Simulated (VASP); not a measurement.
# B3Ru5 (P4/mmm) in VASP: single point with PBE

Aim: the single point of B3Ru5 with PBE.

Everything below comes from runs of VASP 6.6.1. Logs are shortened: lines on timing, memory, paths and dates and some standing lists are left out, and cuts for length are marked.

## Step 1: The cell of the first run

It takes space group P4/mmm (No. 123, tetragonal). The conventional cell has a = 3.793 Å, b = 3.793 Å, c = 6.170 Å, α = 90.00°, β = 90.00°, γ = 90.00°. Within 3.1 Å of B (site symmetry 4/mmm) lie 10 Ru at 2.30 to 3.08 Å and 4 B at 2.68 Å. B (site symmetry 4/mmm) has 12 Ru at 2.60 to 2.68 Å and 2 B at 3.08 Å within 3.4 Å. Within 3.1 Å of B (site symmetry 4/mmm) lie 8 Ru at 2.30 Å and 6 B at 2.68 to 3.08 Å. Within 3.0 Å of Ru (site symmetry 2mm) lie 6 B at 2.30 to 2.60 Å and 7 Ru at 2.60 to 2.68 Å. Within 3.4 Å of Ru (site symmetry 4/mmm) lie 8 Ru at 2.60 Å and 6 B at 2.68 to 3.08 Å.

The cell was generated, and may not be a known phase.

## Step 2: Single point, PBE

INCAR reads:

```
SYSTEM = B3Ru5
PREC = Accurate
ENCUT = 500
EDIFF = 1E-6
ISMEAR = 0
SIGMA = 0.2
LREAL = .FALSE.
LASPH = .TRUE.
NELM = 120
ALGO = Normal
ISIF = 2
LWAVE = .FALSE.
LCHARG = .TRUE.
GGA = PE
LELF = .TRUE.
LVHAR = .TRUE.
NBANDS = 50
GGA_COMPAT = .FALSE.
```

KPOINTS reads:

```
regular mesh
0
G
  5 5 2
  0 0 0
```

POSCAR reads:

```
B3Ru5
1.0
    3.7930031414      0.0000000000      0.0000000000
    0.0000000000      3.7930031414      0.0000000000
    0.0000000000      0.0000000000      6.1698355246
B Ru
3 5
Direct
    0.0000000000      0.0000000000      0.5000000000
    0.5000000000      0.5000000000      0.0000000000
    0.5000000000      0.5000000000      0.5000000000
    0.0000000000      0.5000000000      0.2877196410
    0.0000000000      0.5000000000      0.7122803590
    0.5000000000      0.0000000000      0.2877196410
    0.5000000000      0.0000000000      0.7122803590
    0.0000000000      0.0000000000      0.0000000000
```

Potentials or basis: VASP PAW PBE potentials, release 64 (B, Ru_pv).

Command:

```sh
$ cat potpaw_PBE.64/B/POTCAR potpaw_PBE.64/Ru_pv/POTCAR > POTCAR
$ mpirun -np 1 vasp_std > vasp.out
```

OUTCAR:

```text
SYSTEM = B3Ru5
   PREC = Accurate
   ENCUT = 500
   EDIFF = 1E-6
   ISMEAR = 0
   LREAL = .FALSE.
   LASPH = .TRUE.
   NELM = 120
   ISIF = 2
   GGA = PE

 ion  position               nearest neighbor table
   1  0.000  0.000  0.500-   4 2.30   5 2.30   6 2.30   7 2.30   4 2.30   5 2.30   6 2.30   7 2.30

   2  0.500  0.500  0.000-   4 2.60   5 2.60   6 2.60   7 2.60   6 2.60   7 2.60   4 2.60   5 2.60
                             8 2.68   8 2.68   8 2.68   8 2.68
   3  0.500  0.500  0.500-   4 2.30   5 2.30   6 2.30   7 2.30   6 2.30   7 2.30   4 2.30   5 2.30

   4  0.000  0.500  0.288-   1 2.30   3 2.30   1 2.30   3 2.30   2 2.60   8 2.60   2 2.60   8 2.60
                             5 2.62   6 2.68   6 2.68   6 2.68   6 2.68
   5  0.000  0.500  0.712-   1 2.30   3 2.30   1 2.30   3 2.30   2 2.60   8 2.60   2 2.60   8 2.60
                             4 2.62   7 2.68   7 2.68   7 2.68   7 2.68
   6  0.500  0.000  0.288-   1 2.30   3 2.30   3 2.30   1 2.30   2 2.60   2 2.60   8 2.60   8 2.60
                             7 2.62   4 2.68   4 2.68   4 2.68   4 2.68
   7  0.500  0.000  0.712-   1 2.30   3 2.30   3 2.30   1 2.30   2 2.60   2 2.60   8 2.60   8 2.60
                             6 2.62   5 2.68   5 2.68   5 2.68   5 2.68
   8  0.000  0.000  0.000-   4 2.60   5 2.60   6 2.60   7 2.60   4 2.60   5 2.60   6 2.60   7 2.60
                             2 2.68   2 2.68   2 2.68   2 2.68

  LATTYP: Found a simple tetragonal cell.
 ALAT       =     3.7930031414
 C/A-ratio  =     1.6266360176

  Lattice vectors:

 A1 = (   3.7930031414,   0.0000000000,   0.0000000000)
 A2 = (   0.0000000000,   3.7930031414,   0.0000000000)
 A3 = (   0.0000000000,   0.0000000000,   6.1698355246)

Analysis of symmetry for initial positions (statically):
=====================================================================
 Subroutine PRICEL returns:
 Original cell was already a primitive cell.

 Routine SETGRP: Setting up the symmetry group for a
 simple tetragonal supercell.

 Subroutine GETGRP returns: Found 16 space group operations
 (whereof 16 operations were pure point group operations)
 out of a pool of 16 trial point group operations.

The static configuration has the point symmetry D_4h.

Analysis of symmetry for dynamics (positions and initial velocities):
=====================================================================
 Subroutine PRICEL returns:
 Original cell was already a primitive cell.

 Routine SETGRP: Setting up the symmetry group for a
 simple tetragonal supercell.

 Subroutine GETGRP returns: Found 16 space group operations
 (whereof 16 operations were pure point group operations)
 out of a pool of 16 trial point group operations.

The dynamic configuration has the point symmetry D_4h.

 Subroutine INISYM returns: Found 16 space group operations
 (whereof 16 operations are pure point group operations),
 and found     1 'primitive' translations

----------------------------------------------------------------------------------------

                                     Primitive cell

  volume of cell :      88.7646

  direct lattice vectors                    reciprocal lattice vectors
     3.793003141  0.000000000  0.000000000     0.263643336  0.000000000  0.000000000
     0.000000000  3.793003141  0.000000000     0.000000000  0.263643336  0.000000000
     0.000000000  0.000000000  6.169835525     0.000000000  0.000000000  0.162078875

  length of vectors
     3.793003141  3.793003141  6.169835525     0.263643336  0.263643336  0.162078875

  position of ions in fractional coordinates (direct lattice)
     0.000000000  0.000000000  0.500000000
     0.500000000  0.500000000  0.000000000
     0.500000000  0.500000000  0.500000000
     0.000000000  0.500000000  0.287719641
     0.000000000  0.500000000  0.712280359
     0.500000000  0.000000000  0.287719641
     0.500000000  0.000000000  0.712280359
     0.000000000  0.000000000  0.000000000

  ion indices of the primitive-cell ions
   primitive index   ion index
                 1           1
                 2           2
                 3           3
                 4           4
                 5           5
                 6           6
                 7           7
                 8           8

----------------------------------------------------------------------------------------

 KPOINTS: regular mesh

Automatic generation of k-mesh.
 Grid dimensions read from file:
 generate k-points for:    5    5    2

 Generating k-lattice:

  Cartesian coordinates                     Fractional coordinates (reciprocal lattice)
     0.052728667  0.000000000  0.000000000     0.200000000  0.000000000  0.000000000
     0.000000000  0.052728667  0.000000000     0.000000000  0.200000000  0.000000000
     0.000000000  0.000000000  0.081039437     0.000000000  0.000000000  0.500000000

  Length of vectors
     0.052728667  0.052728667  0.081039437

  Shift w.r.t. Gamma in fractional coordinates (k-lattice)
     0.000000000  0.000000000  0.000000000

 Subroutine IBZKPT returns following result:
 ===========================================

 Found     12 irreducible k-points:

 Following reciprocal coordinates:
            Coordinates               Weight
  0.000000  0.000000  0.000000      1.000000
  0.200000  0.000000  0.000000      4.000000
  0.400000  0.000000  0.000000      4.000000
  0.200000  0.200000  0.000000      4.000000
  0.400000  0.200000  0.000000      8.000000
  0.400000  0.400000  0.000000      4.000000
  0.000000  0.000000  0.500000      1.000000
  0.200000  0.000000  0.500000      4.000000
  0.400000  0.000000  0.500000      4.000000
  0.200000  0.200000  0.500000      4.000000
  0.400000  0.200000  0.500000      8.000000
  0.400000  0.400000  0.500000      4.000000
   k-points           NKPTS =     12   k-points in BZ     NKDIM =     12   number of bands    NBANDS=     50
   number of dos      NEDOS =    301   number of ions     NIONS =      8
   total plane-waves  NPLWV =  37632
   dimension x,y,z NGX =    28 NGY =   28 NGZ =   48
   dimension x,y,z NGXF=    56 NGYF=   56 NGZF=   96
   ions per type =               3   5
   NGX,Y,Z   is equivalent  to a cutoff of  12.27, 12.27, 12.93 a.u.
   NGXF,Y,Z  is equivalent  to a cutoff of  24.54, 24.54, 25.87 a.u.
 SYSTEM =  B3Ru5
   PREC   = accura    normal or accurate (medium, high low for compatibility)
   ISTART =      0    job   : 0-new  1-cont  2-samecut
   ICHARG =      2    charge: 1-file 2-atom 10-const
   ISPIN  =      1    spin polarized calculation?
   LNONCOLLINEAR =      F non collinear calculations
   LSORBIT =      F    spin-orbit coupling
   LASPH  =      T    aspherical Exc in radial PAW
   ENCUT  =  500.0 eV  36.75 Ry    6.06 a.u.   6.92  6.92 11.25*2*pi/ulx,y,z
   NELM   =    120;   NELMIN=  2; NELMDL= -5     # of ELM steps
   EDIFF  = 0.1E-05   stopping-criterion for ELM
   LREAL  =      F    real-space projection
   EDIFFG = 0.1E-04   stopping-criterion for IOM
   NSW    =      0    number of steps for IOM
   IBRION =     -1    ionic relax: 0-MD 1-quasi-New 2-CG
   NFREE  =      0    steps in history (QN), initial steepest desc. (CG)
   ISIF   =      2    stress and relaxation
   ISYM   =      2    0-nonsym 1-usesym 2-fastsym
   POTIM  = 0.5000    time-step for ionic-motion
   TEBEG  =    0.0;   TEEND  =   0.0 temperature during run
   PSTRESS=    0.0 pullay stress
   NELECT =      79.0000    total number of electrons
   NUPDOWN=      -1.0000    fix difference up-down
   EMIN   =  10.00;   EMAX   =-10.00  energy-range for DOS
   EFERMI =   0.00;   METHOD = LEGACY
   ISMEAR =     0;   SIGMA  =   0.20  broadening in eV -4-tet -1-fermi 0-gaus
   EFERMI_NEDOS =   21; number of points for ismear=-14 and -15
   IALGO  =     38    algorithm
   IMIX   =      4    mixing-type and parameters
     AMIX     =   0.40;   BMIX     =  1.00
     AMIX_MAG =   1.60;   BMIX_MAG =  1.00
  volume/ion in A,a.u.               =      11.10        74.88
  Fermi-wavevector in a.u.,A,eV,Ry     =   1.574722  2.975793 33.739034  2.479749
  Thomas-Fermi vector in A             =   2.675813
   LORBIT       =      0    0 simple, 1 ext, 2 COOP (PROOUT), +10 PAW based schemes
   GGA     = PE    functional components
   LHFCALC =     F    Hartree Fock is set to
   AEXX    =    0.0000 exact exchange contribution
   IVDW    =     0    specifies the selected vdW correction
   LEPSILON=     F    determine dielectric tensor
   LRPA    =     F    only Hartree local field effects (RPA)
 non-spin polarized calculation
 Gauss-broadening in eV      SIGMA  =   0.20
  energy-cutoff  :      500.00
  volume of cell :       88.76
 maximum number of plane-waves:      2271
 NGX is ok and might be reduce to    28

 number of electron      79.0000041 magnetization

 Free energy of the ion-electron system (eV)
  ---------------------------------------------------
  ext. energy  EPLUGINS =         0.00000000
  ---------------------------------------------------
  free energy    TOTEN  =       -64.11638353 eV

  energy without entropy =      -63.95059458  energy(sigma->0) =      -64.03348906

 E-fermi :  11.6824     XC(G=0): -13.6589

 val. band max:       11.6760070886   @ k =   0.2000   0.0000   0.0000
 cond. band min:      11.7337439938   @ k =   0.4000   0.4000   0.5000
 fundamental gap:      0.0577369052
 Fermi energy:        11.6823886741

 k-point     1 :       0.0000    0.0000    0.0000
  band No.  band energies     occupation
      1     -31.6351      2.00000
      2     -31.6351      2.00000
      3     -31.5308      2.00000
      4     -31.4694      2.00000
      5     -31.4551      2.00000
      6     -31.4551      2.00000
[... 42 lines left out ...]
     49      16.0436      0.00000
     50      17.2174      0.00000

 k-point     2 :       0.2000    0.0000    0.0000
  band No.  band energies     occupation
      1     -31.6301      2.00000
      2     -31.5982      2.00000
      3     -31.5424      2.00000
      4     -31.4991      2.00000
      5     -31.4150      2.00000
      6     -31.4100      2.00000
[... 42 lines left out ...]
     49      16.2381      0.00000
     50      17.0554      0.00000

 k-point     3 :       0.4000    0.0000    0.0000
  band No.  band energies     occupation
      1     -31.6429      2.00000
      2     -31.5712      2.00000
      3     -31.5245      2.00000
      4     -31.4551      2.00000
      5     -31.3684      2.00000
      6     -31.2982      2.00000
[... 42 lines left out ...]
     49      16.1812      0.00000
     50      16.7422      0.00000

 k-point     4 :       0.2000    0.2000    0.0000
  band No.  band energies     occupation
      1     -31.6701      2.00000
      2     -31.6270      2.00000
      3     -31.5545      2.00000
      4     -31.5164      2.00000
      5     -31.3704      2.00000
      6     -31.3290      2.00000
[... 363 lines left out ...]
 k-point    11 :       0.4000    0.2000    0.5000
  band No.  band energies     occupation
      1     -31.7368      2.00000
      2     -31.5617      2.00000
      3     -31.4780      2.00000
      4     -31.4454      2.00000
      5     -31.4295      2.00000
      6     -31.3629      2.00000
[... 42 lines left out ...]
     49      15.8839      0.00000
     50      15.9215      0.00000

 k-point    12 :       0.4000    0.4000    0.5000
  band No.  band energies     occupation
      1     -31.8436      2.00000
      2     -31.5860      2.00000
      3     -31.4855      2.00000
      4     -31.4577      2.00000
      5     -31.4397      2.00000
      6     -31.4358      2.00000
[... 42 lines left out ...]
     49      14.9946      0.00000
     50      16.6854      0.00000

------------------------ aborting loop because EDIFF is reached ----------------------------------------

  FORCE on cell =-STRESS in cart. coord.  units (eV):
  Direction    XX          YY          ZZ          XY          YZ          ZX
  --------------------------------------------------------------------------------------
  -------------------------------------------------------------------------------------
  Total        0.1581908      0.1581908     -0.0191570      0.0000000     -0.0000000      0.0000000
  in kB        2.8553008      2.8553008     -0.3457779      0.0000000     -0.0000000      0.0000000
  external PRESSURE =       1.7882746 kB  Pullay stress =       0.0000000 kB

 VOLUME and BASIS-vectors are now :
 -----------------------------------------------------------------------------
  energy-cutoff  :      500.00
  volume of cell :       88.76
      direct lattice vectors                 reciprocal lattice vectors
     3.793003141  0.000000000  0.000000000     0.263643336  0.000000000  0.000000000
     0.000000000  3.793003141  0.000000000     0.000000000  0.263643336  0.000000000
     0.000000000  0.000000000  6.169835525     0.000000000  0.000000000  0.162078875

 POSITION                                       TOTAL-FORCE (eV/Angst)
 -----------------------------------------------------------------------------------
      0.00000      0.00000      3.08492         0.000000     -0.000000      0.000000
      1.89650      1.89650      0.00000         0.000000     -0.000000      0.000000
      1.89650      1.89650      3.08492         0.000000     -0.000000      0.000000
      0.00000      1.89650      1.77518        -0.000000     -0.000000     -0.012301
      0.00000      1.89650      4.39465         0.000000     -0.000000      0.012301
      1.89650      0.00000      1.77518        -0.000000      0.000000     -0.012301
      1.89650      0.00000      4.39465         0.000000      0.000000      0.012301
      0.00000      0.00000      0.00000         0.000000     -0.000000      0.000000
 -----------------------------------------------------------------------------------
    total drift:                                0.000000     -0.000000     -0.000000

  FREE ENERGIE OF THE ION-ELECTRON SYSTEM (eV)
  ---------------------------------------------------
  free  energy   TOTEN  =       -64.1163835332 eV

  energy  without entropy=      -63.9505945775  energy(sigma->0) =      -64.03348906
```

It took 73 s on 1 thread of Intel Xeon 8481C, shared host; peak memory 0.2 GiB.

Results:

```
Free energy            : -64.1164 eV
Pressure               : 0.2 GPa
Largest force          : 0.012 eV/Å
Band gap on the k mesh : zero (an odd number of electrons rules out a gap without spin polarisation)
```

Forces on the atoms (eV/Å):
```
B    0.000  0.000  0.000
B    0.000  0.000  0.000
B    0.000  0.000  0.000
Ru   0.000  0.000 -0.012
Ru   0.000  0.000  0.012
Ru   0.000  0.000 -0.012
Ru   0.000  0.000  0.012
Ru   0.000  0.000  0.000
```

Caveat: the k points lie up to 0.51 Å⁻¹ apart, too coarse for converged energies and pressures of a metal.

The gap in the log of VASP goes by the Fermi energy; the results here count the filled bands.